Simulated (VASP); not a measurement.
# C (I4_1/amd) in VASP: further runs, part 2 of 2

VASP 6.6.1. Earlier steps stand in the parts before.

## Step 4: Relaxation of the atoms, PBE (strained cell)

Input file INCAR:

```
PREC = Accurate
ENCUT = 520
EDIFF = 1E-7
ISMEAR = 0
SIGMA = 0.02
LREAL = F
LASPH = T
NELM = 120
ALGO = Normal
ISIF = 2
LWAVE = F
LCHARG = F
GGA = PE
IBRION = 2
NSW = 60
EDIFFG = -0.002
GGA_COMPAT = F
NELMIN = 4
```

Input file KPOINTS:

```
Automatic mesh
0
Gamma
  10 10 10
```

Input file POSCAR:

```
C
1.0
    0.0000000000      1.7679449668      1.7965178148
    1.7679449668      0.0000000000      1.7965178148
    1.7679449668      1.7679449668      0.0000000000
C
2
Direct
    0.0000000000      0.0000000000      0.0000000000
    0.2500000000      0.2500000000      0.2500000000
```

Potentials or basis: VASP PAW PBE potentials, release 64 (C).

The run is started by

```bash
cat potpaw_PBE.64/C/POTCAR > POTCAR
mpirun -np 1 vasp_std > vasp.out
```

OUTCAR:

```text
PREC = Accurate
   ENCUT = 520
   EDIFF = 1E-7
   ISMEAR = 0
   LREAL = F
   LASPH = T
   NELM = 120
   ISIF = 2
   GGA = PE
   IBRION = 2
   NSW = 60
   EDIFFG = -0.002
   NELMIN = 4

 ion  position               nearest neighbor table
   1  0.000  0.000  0.000-   2 1.54   2 1.54   2 1.54   2 1.54
   2  0.250  0.250  0.250-   1 1.54   1 1.54   1 1.54   1 1.54

  LATTYP: Found a body centered tetragonal cell.
 ALAT       =     2.5002517496
 C/A-ratio  =     1.4370695392

  Lattice vectors:

 A1 = (  -1.7679449668,   0.0000000000,   1.7965178148)
 A2 = (   1.7679449668,   0.0000000000,   1.7965178148)
 A3 = (   0.0000000000,   1.7679449668,  -1.7965178148)

Analysis of symmetry for initial positions (statically):
=====================================================================
 Subroutine PRICEL returns:
 Original cell was already a primitive cell.

 Routine SETGRP: Setting up the symmetry group for a
 body centered tetragonal supercell.

 Subroutine GETGRP returns: Found 16 space group operations
 (whereof  8 operations were pure point group operations)
 out of a pool of 16 trial point group operations.

The static configuration has the point symmetry D_2d.
 The point group associated with its full space group is D_4h.

Analysis of symmetry for dynamics (positions and initial velocities):
=====================================================================
 Subroutine PRICEL returns:
 Original cell was already a primitive cell.

 Routine SETGRP: Setting up the symmetry group for a
 body centered tetragonal supercell.

 Subroutine GETGRP returns: Found 16 space group operations
 (whereof  8 operations were pure point group operations)
 out of a pool of 16 trial point group operations.

The dynamic configuration has the point symmetry D_2d.
 The point group associated with its full space group is D_4h.

 Subroutine INISYM returns: Found 16 space group operations
 (whereof  8 operations are pure point group operations),
 and found     1 'primitive' translations

----------------------------------------------------------------------------------------

                                     Primitive cell

  volume of cell :      11.2305

  direct lattice vectors                    reciprocal lattice vectors
     0.000000000  1.767944967  1.796517815    -0.282814233  0.282814233  0.278316194
     1.767944967  0.000000000  1.796517815     0.282814233 -0.282814233  0.278316194
     1.767944967  1.767944967  0.000000000     0.282814233  0.282814233 -0.278316194

  length of vectors
     2.520536781  2.520536781  2.500251750     0.487265518  0.487265518  0.487265518

  position of ions in fractional coordinates (direct lattice)
     0.000000000  0.000000000  0.000000000
     0.250000000  0.250000000  0.250000000

  ion indices of the primitive-cell ions
   primitive index   ion index
                 1           1
                 2           2

----------------------------------------------------------------------------------------

 KPOINTS: Automatic mesh

Automatic generation of k-mesh.
 Grid dimensions read from file:
 generate k-points for:   10   10   10

 Generating k-lattice:

  Cartesian coordinates                     Fractional coordinates (reciprocal lattice)
    -0.028281423  0.028281423  0.027831619     0.100000000  0.000000000  0.000000000
[... 40 lines left out ...]
 [... further k-points ...]
   k-points           NKPTS =    102   k-points in BZ     NKDIM =    102   number of bands    NBANDS=      8
   number of dos      NEDOS =    301   number of ions     NIONS =      2
   total plane-waves  NPLWV =   8000
   dimension x,y,z NGX =    20 NGY =   20 NGZ =   20
   dimension x,y,z NGXF=    40 NGYF=   40 NGZF=   40
   ions per type =               2
   NGX,Y,Z   is equivalent  to a cutoff of  13.19, 13.19, 13.30 a.u.
   NGXF,Y,Z  is equivalent  to a cutoff of  26.38, 26.38, 26.60 a.u.
 SYSTEM =  unknown system
   PREC   = accura    normal or accurate (medium, high low for compatibility)
   ISTART =      0    job   : 0-new  1-cont  2-samecut
   ICHARG =      2    charge: 1-file 2-atom 10-const
   ISPIN  =      1    spin polarized calculation?
   LNONCOLLINEAR =      F non collinear calculations
   LSORBIT =      F    spin-orbit coupling
   LASPH  =      T    aspherical Exc in radial PAW
   ENCUT  =  520.0 eV  38.22 Ry    6.18 a.u.   4.69  4.69  4.65*2*pi/ulx,y,z
   NELM   =    120;   NELMIN=  4; NELMDL= -5     # of ELM steps
   EDIFF  = 0.1E-06   stopping-criterion for ELM
   LREAL  =      F    real-space projection
   EDIFFG = -.2E-02   stopping-criterion for IOM
   NSW    =     60    number of steps for IOM
   IBRION =      2    ionic relax: 0-MD 1-quasi-New 2-CG
   NFREE  =      1    steps in history (QN), initial steepest desc. (CG)
   ISIF   =      2    stress and relaxation
   ISYM   =      2    0-nonsym 1-usesym 2-fastsym
   POTIM  = 0.5000    time-step for ionic-motion
   TEBEG  =    0.0;   TEEND  =   0.0 temperature during run
   PSTRESS=    0.0 pullay stress
   NELECT =       8.0000    total number of electrons
   NUPDOWN=      -1.0000    fix difference up-down
   EMIN   =  10.00;   EMAX   =-10.00  energy-range for DOS
   EFERMI =   0.00;   METHOD = LEGACY
   ISMEAR =     0;   SIGMA  =   0.02  broadening in eV -4-tet -1-fermi 0-gaus
   EFERMI_NEDOS =   21; number of points for ismear=-14 and -15
   IALGO  =     38    algorithm
   IMIX   =      4    mixing-type and parameters
     AMIX     =   0.40;   BMIX     =  1.00
     AMIX_MAG =   1.60;   BMIX_MAG =  1.00
  volume/ion in A,a.u.               =       5.62        37.89
  Fermi-wavevector in a.u.,A,eV,Ry     =   1.462082  2.762935 29.084966  2.137685
  Thomas-Fermi vector in A             =   2.578338
   LORBIT       =      0    0 simple, 1 ext, 2 COOP (PROOUT), +10 PAW based schemes
   GGA     = PE    functional components
   LHFCALC =     F    Hartree Fock is set to
   AEXX    =    0.0000 exact exchange contribution
   IVDW    =     0    specifies the selected vdW correction
   LEPSILON=     F    determine dielectric tensor
   LRPA    =     F    only Hartree local field effects (RPA)
 conjugate gradient relaxation of ions
 non-spin polarized calculation
 Gauss-broadening in eV      SIGMA  =   0.02
  energy-cutoff  :      520.00
  volume of cell :       11.23
 maximum number of plane-waves:       318
   NGX =  9   NGY =  9   NGZ =  9

 number of electron       7.9999999 magnetization

 Free energy of the ion-electron system (eV)
  ---------------------------------------------------
  ext. energy  EPLUGINS =         0.00000000
  ---------------------------------------------------
  free energy    TOTEN  =       -18.17599049 eV

  energy without entropy =      -18.17599049  energy(sigma->0) =      -18.17599049

 E-fermi :  10.1069     XC(G=0): -13.3017

 val. band max:        9.9587064026   @ k =   0.0000   0.0000   0.0000
 cond. band min:      13.9390188094   @ k =   0.4000   0.0000   0.4000
 fundamental gap:      3.9803124068
 Fermi energy:        10.1068851695

 k-point     1 :       0.0000    0.0000    0.0000
  band No.  band energies     occupation
      1     -11.7365      2.00000
      2       9.7108      2.00000
      3       9.9587      2.00000
      4       9.9587      2.00000
      5      15.4296      0.00000
      6      15.4296      0.00000
      7      15.6292      0.00000
      8      23.4341      0.00000
[... 243 lines left out ...]
 k-point    24 :       0.4000    0.3000    0.0000
  band No.  band energies     occupation
      1      -7.2016      2.00000
      2       1.6574      2.00000
      3       3.8826      2.00000
      4       4.6139      2.00000
      5      14.9472      0.00000
      6      18.1189      0.00000
      7      24.0496      0.00000
      8      24.0895      0.00000

 [... further k-points ...]

------------------------ aborting loop because EDIFF is reached ----------------------------------------

  FORCE on cell =-STRESS in cart. coord.  units (eV):
  Direction    XX          YY          ZZ          XY          YZ          ZX
  --------------------------------------------------------------------------------------
  -------------------------------------------------------------------------------------
  Total        0.8482565      0.8482565     -0.2256495      0.0000000      0.0000000      0.0000000
  in kB      121.0148778    121.0148778    -32.1918476      0.0000000      0.0000000      0.0000000
  external PRESSURE =      69.9459693 kB  Pullay stress =       0.0000000 kB

 VOLUME and BASIS-vectors are now :
 -----------------------------------------------------------------------------
  energy-cutoff  :      520.00
  volume of cell :       11.23
      direct lattice vectors                 reciprocal lattice vectors
     0.000000000  1.767944967  1.796517815    -0.282814233  0.282814233  0.278316194
     1.767944967  0.000000000  1.796517815     0.282814233 -0.282814233  0.278316194
     1.767944967  1.767944967  0.000000000     0.282814233  0.282814233 -0.278316194

 POSITION                                       TOTAL-FORCE (eV/Angst)
 -----------------------------------------------------------------------------------
      0.00000      0.00000      0.00000        -0.000000     -0.000000     -0.000000
      0.88397      0.88397      0.89826         0.000000      0.000000      0.000000
 -----------------------------------------------------------------------------------
    total drift:                                0.000000      0.000000      0.000000

  FREE ENERGIE OF THE ION-ELECTRON SYSTEM (eV)
  ---------------------------------------------------
  free  energy   TOTEN  =       -18.1759904891 eV

  energy  without entropy=      -18.1759904891  energy(sigma->0) =      -18.17599049

 reached required accuracy - stopping structural energy minimisation
```

OSZICAR:

```text
N       E                     dE             d eps       ncg     rms          rms(c)
DAV:   1    -0.731052398128E-01   -0.73105E-01   -0.51719E+03  1704   0.999E+02
DAV:   2    -0.187114737957E+02   -0.18638E+02   -0.17935E+02  2504   0.113E+02
DAV:   3    -0.188339109854E+02   -0.12244E+00   -0.12244E+00  1800   0.117E+01
DAV:   4    -0.188341196961E+02   -0.20871E-03   -0.20871E-03  2320   0.463E-01
DAV:   5    -0.188341197650E+02   -0.68902E-07   -0.68902E-07  1776   0.596E-03    0.563E+00
DAV:   6    -0.183406758019E+02    0.49344E+00   -0.37759E-01  1704   0.493E+00    0.338E+00
DAV:   7    -0.181746731669E+02    0.16600E+00   -0.41591E-01  1912   0.528E+00    0.781E-01
DAV:   8    -0.181759626444E+02   -0.12895E-02   -0.18170E-03  1680   0.494E-01    0.474E-02
DAV:   9    -0.181759780940E+02   -0.15450E-04   -0.13280E-04  2336   0.102E-01    0.274E-02
DAV:  10    -0.181759906481E+02   -0.12554E-04   -0.13378E-05  1688   0.429E-02    0.637E-03
DAV:  11    -0.181759904954E+02    0.15273E-06   -0.37075E-08  2256   0.215E-03    0.133E-03
DAV:  12    -0.181759904891E+02    0.62766E-08   -0.10293E-08   864   0.131E-03
   1 F= -.18175990E+02 E0= -.18175990E+02  d E =-.181760E+02
```

CONTCAR:

```text
C
   1.00000000000000
     0.0000000000000000    1.7679449668000000    1.7965178148000001
     1.7679449668000000    0.0000000000000000    1.7965178148000001
     1.7679449668000000    1.7679449668000000    0.0000000000000000
  C
     2
Direct
     0.0000000000000000    0.0000000000000000    0.0000000000000000
     0.2500000000000000    0.2500000000000000    0.2500000000000000

  0.00000000E+00  0.00000000E+00  0.00000000E+00
  0.00000000E+00  0.00000000E+00  0.00000000E+00
```

It took 8.4 s on 1 thread of Intel Xeon 8481C, shared host; peak memory 0.12 GiB.

Results:

| Item | Value |
| --- | --- |
| Free energy | -18.1760 eV |
| Pressure after relaxing | 7.0 GPa |
| Band gap on the k mesh | 3.98 eV (least direct gap 5.47 eV) |

Final structure:
```cif
data_structure
_symmetry_space_group_name_H-M 'P 1'
_symmetry_Int_Tables_number 1
_cell_length_a 2.5205
_cell_length_b 2.5205
_cell_length_c 2.5003
_cell_angle_alpha 60.266
_cell_angle_beta 60.266
_cell_angle_gamma 59.468
_cell_volume 11.23
loop_
_atom_site_label
_atom_site_type_symbol
_atom_site_fract_x
_atom_site_fract_y
_atom_site_fract_z
_atom_site_occupancy
C1 C 0.00000 0.00000 0.00000 1
C2 C 0.25000 0.25000 0.25000 1
```

Caveat: the cell differs from its parent crystal (strained cell). A k mesh can miss the band edges.

## Step 5: Overview

| task | cell | cutoff (eV) | smearing | gap on the mesh (eV) | pressure (GPa) |
| --- | --- | --- | --- | --- | --- |
| relaxation of the atoms | atoms relaxed from a = 2.516, b = 2.516, c = 2.500 Å, angles 60.2, 60.2, 59.6°, 2 atoms | 520 | gaussian 0.02 eV | 4.03 | 8.6 |
| single point | a = 2.516, b = 2.516, c = 2.500 Å, angles 60.2, 60.2, 59.6°, 2 atoms | 600 | gaussian 0.01 eV | 4.04 | 8.0 |
| relaxation of the atoms | atoms relaxed from a = 2.521, b = 2.521, c = 2.500 Å, angles 60.3, 60.3, 59.5°, 2 atoms | 520 | gaussian 0.02 eV | 3.98 | 7.0 |

Alike in all rows: level PBE; potentials or basis VASP PAW PBE potentials, release 64 (C); no spin polarisation; k mesh 10 × 10 × 10.

Caveats: the stress differs along the axes, from 0 to 12 GPa (at least some runs).

Total energies depend on the potentials used, so only differences within one code and one set of settings carry meaning.
